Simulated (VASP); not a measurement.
A run of VASP 6.6.1 is set up as follows.

POSCAR

```
Ta
1.0
   -1.6451280000      1.6451280000      1.6451280000
    1.6451280000     -1.6451280000      1.6451280000
    1.6451280000      1.6451280000     -1.6451280000
Ta
1
Direct
    0.0000000000      0.0000000000      0.0000000000
```

INCAR.step1

```
PREC = Accurate
ENCUT = 550
ISMEAR = -1
SIGMA = 0.1
LREAL = F
LASPH = T
NELM = 120
NBANDS = 12
GGA = PE
ALGO = Normal
EDIFF = 1E-5
LWAVE = T
LCHARG = F
GGA_COMPAT = F
```

INCAR.step2

```
PREC = Accurate
ENCUT = 550
EDIFF = 1E-6
ISMEAR = -1
SIGMA = 0.1
LREAL = F
LASPH = T
NELM = 120
ALGO = Normal
ISIF = 2
LWAVE = F
LCHARG = F
METAGGA = R2SCAN
LMIXTAU = T
NBANDS = 12
ISTART = 1
GGA_COMPAT = F
```

KPOINTS

```
regular mesh
0
Gamma
  14 14 14
```

Potentials or basis: VASP PAW PBE potentials, release 64 (Ta_pv).

Command:

```sh
$ cat potpaw_PBE.64/Ta_pv/POTCAR > POTCAR
$ cp INCAR.step1 INCAR
$ mpirun -np 1 vasp_std > vasp.out
$ cp INCAR.step2 INCAR
$ mpirun -np 1 vasp_std > vasp.out
```

(1) Predict the band gap on the k mesh.

(2) What does it give for the pressure?

## Answers

(1) zero (an odd number of electrons rules out a gap without spin polarisation).

(2) 3.4 GPa.

Caveat: the cell stands under pressure; the PAW data sets were made with another functional, which shifts forces and pressure a little; spin-orbit coupling is left out, which moves the levels of the heavy elements.

The r2SCAN single point behind this took 93 s of wall time on one MPI rank of Intel Xeon 8481C. The host was shared with other jobs, which can slow a run.
